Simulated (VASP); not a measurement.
# LaAgS2 (P1) in VASP: notebook

LaAgS2 is run at these levels: r2SCAN; tasks: single point.

Program: VASP 6.6.1. These are calculated values, not measurements. Logs are shortened: lines on timing, memory, paths and dates and some standing lists are left out, and cuts for length are marked.

**1. The cell of the first run**

The typed cell holds 4 atoms: a = 6.434 Å, b = 6.434 Å, c = 6.434 Å, α = 38.76°, β = 38.76°, γ = 38.76°.

**2. Single point, r2SCAN**

POSCAR reads:

```
LaAgS2
1.0
    2.1349430000      1.2326100000      5.9429030000
   -2.1349430000      1.2326100000      5.9429030000
    0.0000000000     -2.4652200000      5.9429030000
Ag La S
1 1 2
Direct
    1.0217402719     -0.0172757580     -0.0045642967
    0.4882544143      0.5049265222      0.5027951883
    0.2352930041      0.2790323452      0.2480369171
    0.7201884177      0.7541457646      0.7652712766
```

INCAR.step1 reads:

```
  ALGO = Normal
  EDIFF = 1E-4
  ENCUT = 520
  GGA = PE
  ISMEAR = -1
  LASPH = True
  LCHARG = False
  LREAL = False
  LWAVE = True
  NBANDS = 25
  NELM = 80
  PREC = Accurate
  SIGMA = 0.039
```

INCAR.step2 reads:

```
  ALGO = Normal
  EDIFF = 1E-7
  ENCUT = 520
  ISIF = 2
  ISMEAR = -1
  ISTART = 1
  LASPH = True
  LCHARG = False
  LMIXTAU = True
  LREAL = False
  LWAVE = False
  METAGGA = R2SCAN
  NBANDS = 25
  NELM = 80
  PREC = Accurate
  SIGMA = 0.039
```

KPOINTS reads:

```
k-points
0
Gamma
  4 4 4
```

Potentials or basis: VASP PAW PBE potentials, release 64 (Ag, La, S).

The run is started by

```sh
$ cat potpaw_PBE.64/Ag/POTCAR potpaw_PBE.64/La/POTCAR potpaw_PBE.64/S/POTCAR > POTCAR
$ cp INCAR.step1 INCAR
$ mpirun -np 1 vasp_std > vasp.out
$ cp INCAR.step2 INCAR
$ mpirun -np 1 vasp_std > vasp.out
```

OUTCAR:

```text
EDIFF = 1E-7
   ENCUT = 520
   ISIF = 2
   ISMEAR = -1
   ISTART = 1
   LASPH = True
   LREAL = False
   METAGGA = R2SCAN
   NELM = 80
   PREC = Accurate

 ion  position               nearest neighbor table
   1  0.022  0.983  0.995-   4 2.69   3 2.71   3 2.85   4 2.93   4 2.93   3 2.97
   2  0.488  0.505  0.503-   4 2.85   4 2.89   3 2.90   3 2.90   4 2.95   3 2.99
   3  0.235  0.279  0.248-   1 2.71   1 2.85   2 2.90   2 2.90   1 2.97   2 2.99
   4  0.720  0.754  0.765-   1 2.69   2 2.85   2 2.89   1 2.93   1 2.93   2 2.95

  LATTYP: Found a trigonal (rhomboedric) cell.
 ALAT       =     6.4339261025
 COS(alpha) =     0.7797831892

  Lattice vectors:

 A1 = (   2.1349430000,   1.2326100000,   5.9429030000)
 A2 = (  -2.1349430000,   1.2326100000,   5.9429030000)
 A3 = (   0.0000000000,  -2.4652200000,   5.9429030000)

Analysis of symmetry for initial positions (statically):
=====================================================================
 Subroutine PRICEL returns:
 Original cell was already a primitive cell.

 Routine SETGRP: Setting up the symmetry group for a
 trigonal (rhombohedral) supercell.

 Subroutine GETGRP returns: Found  1 space group operations
 (whereof  1 operations were pure point group operations)
 out of a pool of 12 trial point group operations.

The static configuration has the point symmetry C_1 .

Analysis of symmetry for dynamics (positions and initial velocities):
=====================================================================
 Subroutine PRICEL returns:
 Original cell was already a primitive cell.

 Routine SETGRP: Setting up the symmetry group for a
 trigonal (rhombohedral) supercell.

 Subroutine GETGRP returns: Found  1 space group operations
 (whereof  1 operations were pure point group operations)
 out of a pool of 12 trial point group operations.

The dynamic configuration has the point symmetry C_1 .

 Subroutine INISYM returns: Found  1 space group operations
 (whereof  1 operations are pure point group operations),
 and found     1 'primitive' translations

----------------------------------------------------------------------------------------

                                     Primitive cell

  volume of cell :      93.8344

  direct lattice vectors                    reciprocal lattice vectors
     2.134943000  1.232610000  5.942903000     0.234198290  0.135214437  0.056089311
    -2.134943000  1.232610000  5.942903000    -0.234198290  0.135214437  0.056089311
     0.000000000 -2.465220000  5.942903000     0.000000000 -0.270428873  0.056089311

  length of vectors
     6.433926103  6.433926103  6.433926151     0.276184347  0.276184347  0.276184334

  position of ions in fractional coordinates (direct lattice)
     0.021740272  0.982724242  0.995435703
     0.488254414  0.504926522  0.502795188
     0.235293004  0.279032345  0.248036917
     0.720188418  0.754145765  0.765271277

  ion indices of the primitive-cell ions
   primitive index   ion index
                 1           1
                 2           2
                 3           3
                 4           4

----------------------------------------------------------------------------------------

 KPOINTS: k-points

Automatic generation of k-mesh.
 Grid dimensions read from file:
 generate k-points for:    4    4    4

 Generating k-lattice:

  Cartesian coordinates                     Fractional coordinates (reciprocal lattice)
     0.058549573  0.033803609  0.014022328     0.250000000 -0.000000000  0.000000000
    -0.058549573  0.033803609  0.014022328    -0.000000000  0.250000000  0.000000000
     0.000000000 -0.067607218  0.014022328     0.000000000  0.000000000  0.250000000

  Length of vectors
     0.069046087  0.069046087  0.069046083

  Shift w.r.t. Gamma in fractional coordinates (k-lattice)
     0.000000000  0.000000000  0.000000000

 Subroutine IBZKPT returns following result:
 ===========================================

 Found     36 irreducible k-points:

 Following reciprocal coordinates:
            Coordinates               Weight
  0.000000  0.000000  0.000000      1.000000
  0.250000  0.000000  0.000000      2.000000
  0.000000  0.250000  0.000000      2.000000
  0.000000  0.000000  0.250000      2.000000
  0.500000  0.000000  0.000000      1.000000
  0.000000  0.500000  0.000000      1.000000
[... 16 lines left out ...]
  0.250000  0.250000  0.250000      2.000000
  0.500000  0.250000  0.250000      2.000000
 [... further k-points ...]
   k-points           NKPTS =     36   k-points in BZ     NKDIM =     36   number of bands    NBANDS=     25
   number of dos      NEDOS =    301   number of ions     NIONS =      4
   total plane-waves  NPLWV = 110592
   dimension x,y,z NGX =    48 NGY =   48 NGZ =   48
   dimension x,y,z NGXF=    96 NGYF=   96 NGZF=   96
   ions per type =               1   1   2
   NGX,Y,Z   is equivalent  to a cutoff of  12.40, 12.40, 12.40 a.u.
   NGXF,Y,Z  is equivalent  to a cutoff of  24.81, 24.81, 24.81 a.u.
 SYSTEM =  unknown system
   PREC   = accura    normal or accurate (medium, high low for compatibility)
   ISTART =      1    job   : 0-new  1-cont  2-samecut
   ICHARG =      0    charge: 1-file 2-atom 10-const
   ISPIN  =      1    spin polarized calculation?
   LNONCOLLINEAR =      F non collinear calculations
   LSORBIT =      F    spin-orbit coupling
   LASPH  =      T    aspherical Exc in radial PAW
   ENCUT  =  520.0 eV  38.22 Ry    6.18 a.u.  11.96 11.96 11.96*2*pi/ulx,y,z
   NELM   =     80;   NELMIN=  2; NELMDL=  0     # of ELM steps
   EDIFF  = 0.1E-06   stopping-criterion for ELM
   LREAL  =      F    real-space projection
   EDIFFG = 0.1E-05   stopping-criterion for IOM
   NSW    =      0    number of steps for IOM
   IBRION =     -1    ionic relax: 0-MD 1-quasi-New 2-CG
   NFREE  =      0    steps in history (QN), initial steepest desc. (CG)
   ISIF   =      2    stress and relaxation
   ISYM   =      2    0-nonsym 1-usesym 2-fastsym
   POTIM  = 0.5000    time-step for ionic-motion
   TEBEG  =    0.0;   TEEND  =   0.0 temperature during run
   PSTRESS=    0.0 pullay stress
   NELECT =      34.0000    total number of electrons
   NUPDOWN=      -1.0000    fix difference up-down
   EMIN   =  10.00;   EMAX   =-10.00  energy-range for DOS
   EFERMI =   0.00;   METHOD = LEGACY
   ISMEAR =    -1;   SIGMA  =   0.04  broadening in eV -4-tet -1-fermi 0-gaus
   EFERMI_NEDOS =   21; number of points for ismear=-14 and -15
   IALGO  =     38    algorithm
   IMIX   =      4    mixing-type and parameters
     AMIX     =   0.40;   BMIX     =  1.00
     AMIX_MAG =   1.60;   BMIX_MAG =  1.00
  volume/ion in A,a.u.               =      23.46       158.31
  Fermi-wavevector in a.u.,A,eV,Ry     =   1.167116  2.205529 18.533294  1.362159
  Thomas-Fermi vector in A             =   2.303620
   LORBIT       =      0    0 simple, 1 ext, 2 COOP (PROOUT), +10 PAW based schemes
   METAGGA = R2SCAN    functional components
   LHFCALC =     F    Hartree Fock is set to
   AEXX    =    0.0000 exact exchange contribution
   IVDW    =     0    specifies the selected vdW correction
   LEPSILON=     F    determine dielectric tensor
   LRPA    =     F    only Hartree local field effects (RPA)
 non-spin polarized calculation
  energy-cutoff  :      520.00
  volume of cell :       93.83
 maximum number of plane-waves:      2540
   NGX = 23   NGY = 23   NGZ = 23

 number of electron      34.0000003 magnetization

 Free energy of the ion-electron system (eV)
  ---------------------------------------------------
  ext. energy  EPLUGINS =         0.00000000
  ---------------------------------------------------
  free energy    TOTEN  =       -73.30157338 eV

  energy without entropy =      -73.30157338  energy(sigma->0) =      -73.30157338

 E-fermi :   6.5623     XC(G=0): -10.5211

 val. band max:        5.5910616066   @ k =  -0.2500   0.5000   0.2500
 cond. band min:       8.0142092725   @ k =   0.5000   0.5000   0.0000
 fundamental gap:      2.4231476659
 Fermi energy:         6.5623422367

 k-point     1 :       0.0000    0.0000    0.0000
  band No.  band energies     occupation
      1     -27.2596      2.00000
      2     -10.9016      2.00000
      3     -10.4014      2.00000
      4     -10.3969      2.00000
      5      -6.9337      2.00000
      6      -5.5799      2.00000
[... 17 lines left out ...]
     24       9.3982      0.00000
     25       9.4501      0.00000

 k-point     2 :       0.2500    0.0000    0.0000
  band No.  band energies     occupation
      1     -27.2416      2.00000
      2     -10.8231      2.00000
      3     -10.7295      2.00000
      4     -10.4551      2.00000
      5      -6.4856      2.00000
      6      -5.8629      2.00000
[... 17 lines left out ...]
     24       9.3770      0.00000
     25       9.4825      0.00000

 k-point     3 :       0.0000    0.2500    0.0000
  band No.  band energies     occupation
      1     -27.2417      2.00000
      2     -10.8283      2.00000
      3     -10.7226      2.00000
      4     -10.4546      2.00000
      5      -6.4992      2.00000
      6      -5.8481      2.00000
[... 17 lines left out ...]
     24       9.3787      0.00000
     25       9.4907      0.00000

 k-point     4 :       0.0000    0.0000    0.2500
  band No.  band energies     occupation
      1     -27.2413      2.00000
      2     -10.8083      2.00000
      3     -10.7601      2.00000
      4     -10.4525      2.00000
      5      -6.4268      2.00000
      6      -5.9158      2.00000
[... 17 lines left out ...]
     24       9.3541      0.00000
     25       9.4625      0.00000
[... 477 lines left out ...]
 k-point    22 :       0.0000    0.5000    0.5000
  band No.  band energies     occupation
      1     -27.2235      2.00000
      2     -11.1016      2.00000
      3     -10.6290      2.00000
      4     -10.5089      2.00000
      5      -6.4462      2.00000
      6      -5.7396      2.00000
[... 17 lines left out ...]
     24       9.4684      0.00000
     25       9.4860      0.00000

 k-point    23 :       0.2500    0.2500    0.2500
  band No.  band energies     occupation
      1     -27.2595      2.00000
      2     -10.9260      2.00000
      3     -10.4019      2.00000
      4     -10.3973      2.00000
      5      -6.7481      2.00000
      6      -5.7676      2.00000
[... 17 lines left out ...]
     24       9.3733      0.00000
     25       9.3983      0.00000

 k-point    24 :       0.5000    0.2500    0.2500
  band No.  band energies     occupation
      1     -27.2415      2.00000
      2     -10.8328      2.00000
      3     -10.7370      2.00000
      4     -10.4555      2.00000
      5      -6.4231      2.00000
      6      -5.8768      2.00000
[... 17 lines left out ...]
     24       9.3593      0.00000
     25       9.4361      0.00000

 [... further k-points ...]

------------------------ aborting loop because EDIFF is reached ----------------------------------------

  FORCE on cell =-STRESS in cart. coord.  units (eV):
  Direction    XX          YY          ZZ          XY          YZ          ZX
  --------------------------------------------------------------------------------------
  -------------------------------------------------------------------------------------
  Total       -0.7287780     -0.1907839     -0.4390395      0.0577093     -0.3976510      0.1009667
  in kB      -12.4435399     -3.2575443     -7.4963931      0.9853593     -6.7897036      1.7239595
  external PRESSURE =      -7.7324924 kB  Pullay stress =       0.0000000 kB

 VOLUME and BASIS-vectors are now :
 -----------------------------------------------------------------------------
  energy-cutoff  :      520.00
  volume of cell :       93.83
      direct lattice vectors                 reciprocal lattice vectors
     2.134943000  1.232610000  5.942903000     0.234198290  0.135214437  0.056089311
    -2.134943000  1.232610000  5.942903000    -0.234198290  0.135214437  0.056089311
     0.000000000 -2.465220000  5.942903000     0.000000000 -0.270428873  0.056089311

 POSITION                                       TOTAL-FORCE (eV/Angst)
 -----------------------------------------------------------------------------------
     -2.05165     -1.21586     11.88521        -0.085401      0.003504     -0.038385
     -0.03559     -0.01530      8.89044        -0.131421     -0.053744      0.168685
     -0.09338      0.02250      4.53065         0.131011     -0.190036     -0.370987
     -0.07250     -0.06928     13.30976         0.085810      0.240275      0.240687
 -----------------------------------------------------------------------------------
    total drift:                               -0.000022     -0.000126      0.000235

  FREE ENERGIE OF THE ION-ELECTRON SYSTEM (eV)
  ---------------------------------------------------
  free  energy   TOTEN  =       -73.3015733809 eV

  energy  without entropy=      -73.3015733809  energy(sigma->0) =      -73.30157338
```

Wall time 5.9 min (1 thread of Intel Xeon 6975P-C (Granite Rapids), shared host); peak memory 0.42 GiB.

What came out:

```yaml
Free_energy: -73.3016 eV
Pressure: -0.8 GPa
Largest_force: 0.437 eV/Å
Band_gap_on_the_k_mesh: 2.42 eV (least direct gap 2.55 eV)
```

Forces on the atoms (eV/Å):
```
Ag  -0.085  0.004 -0.038
La  -0.131 -0.054  0.169
S    0.131 -0.190 -0.371
S    0.086  0.240  0.241
```

Caveat: the k points lie up to 0.43 Å⁻¹ apart; the atoms stand as in a frame of molecular dynamics; the PAW data sets were made with another functional, which shifts forces and pressure a little; spin-orbit coupling is left out, which moves the levels of the heavy elements.

**3. Single point, r2SCAN**

POSCAR reads:

```
LaAgS2
1.0
    2.1339910000      1.2320600000      5.9402530000
   -2.1339910000      1.2320600000      5.9402530000
    0.0000000000     -2.4641200000      5.9402530000
Ag La S
1 1 2
Direct
    1.0302507278     -0.0249060184     -0.0062785081
    0.4821101210      0.5071359997      0.5034091584
    0.2330863219      0.2907135565      0.2422641260
    0.7061854458      0.7571439550      0.7732617006
```

INCAR.step1 reads:

```
SYSTEM = LaAgS2
PREC = Accurate
ENCUT = 520
ISMEAR = -1
SIGMA = 0.039
LREAL = .False.
LASPH = .True.
NELM = 60
NBANDS = 25
GGA = PE
ALGO = Normal
EDIFF = 1E-4
LWAVE = .True.
LCHARG = .False.
```

INCAR.step2 reads:

```
SYSTEM = LaAgS2
PREC = Accurate
ENCUT = 520
EDIFF = 1E-7
ISMEAR = -1
SIGMA = 0.039
LREAL = .False.
LASPH = .True.
NELM = 60
ALGO = Normal
ISIF = 2
LWAVE = .False.
LCHARG = .False.
METAGGA = R2SCAN
LMIXTAU = .True.
NBANDS = 25
ISTART = 1
```

KPOINTS reads:

```
Automatic mesh
0
Gamma
  4 4 4
  0 0 0
```

Potentials or basis: VASP PAW PBE potentials, release 64 (Ag, La, S).

The run is started by

```sh
$ cat potpaw_PBE.64/Ag/POTCAR potpaw_PBE.64/La/POTCAR potpaw_PBE.64/S/POTCAR > POTCAR
$ cp INCAR.step1 INCAR
$ mpirun -np 1 vasp_std > vasp.out
$ cp INCAR.step2 INCAR
$ mpirun -np 1 vasp_std > vasp.out
```

It took 5.5 min on 1 thread of Intel Xeon 6975P-C (Granite Rapids), shared host; peak memory 0.42 GiB.

Results (log left out):

- Free energy: -73.2532 eV
- Pressure: -0.6 GPa
- Largest force: 0.699 eV/Å
- Band gap on the k mesh: 2.30 eV (least direct gap 2.51 eV)

Forces in eV/Å, atoms in the order of the input:
```
Ag  -0.211  0.006 -0.072
La  -0.142 -0.076  0.285
S    0.171 -0.341 -0.586
S    0.182  0.411  0.373
```

Stress tensor (GPa, compression positive):
```
-1.19  0.00  0.08
 0.00  0.15 -0.97
 0.08 -0.97 -0.62
```

Levels at points of the mesh, in eV from the valence-band top:
```csv
k point,band 15,band 16,band 17,band 18,band 19,band 20
"(0.00, 0.00, 0.00)",-1.09,-0.95,-0.44,2.83,3.15,3.27
"(0.50, 0.00, 0.00)",-2.25,-0.28,-0.13,2.79,3.27,3.38
"(0.00, 0.50, 0.00)",-2.24,-0.32,-0.17,2.82,3.26,3.37
"(0.00, 0.00, 0.50)",-2.08,-0.38,-0.20,2.72,3.14,3.38
"(0.50, 0.50, 0.00)",-1.26,-0.72,-0.61,2.30,3.19,3.34
"(0.50, 0.00, 0.50)",-1.28,-0.99,-0.51,2.43,3.23,3.34
"(0.00, 0.50, 0.50)",-1.23,-0.92,-0.48,2.44,3.22,3.34
"(0.50, 0.50, 0.50)",-2.04,-0.25,-0.13,2.87,3.10,3.22
```

Caveat: the k points lie up to 0.43 Å⁻¹ apart; the atoms stand as in a frame of molecular dynamics; the PAW data sets were made with another functional, which shifts forces and pressure a little; spin-orbit coupling is left out, which moves the levels of the heavy elements. A k mesh can miss the band edges.
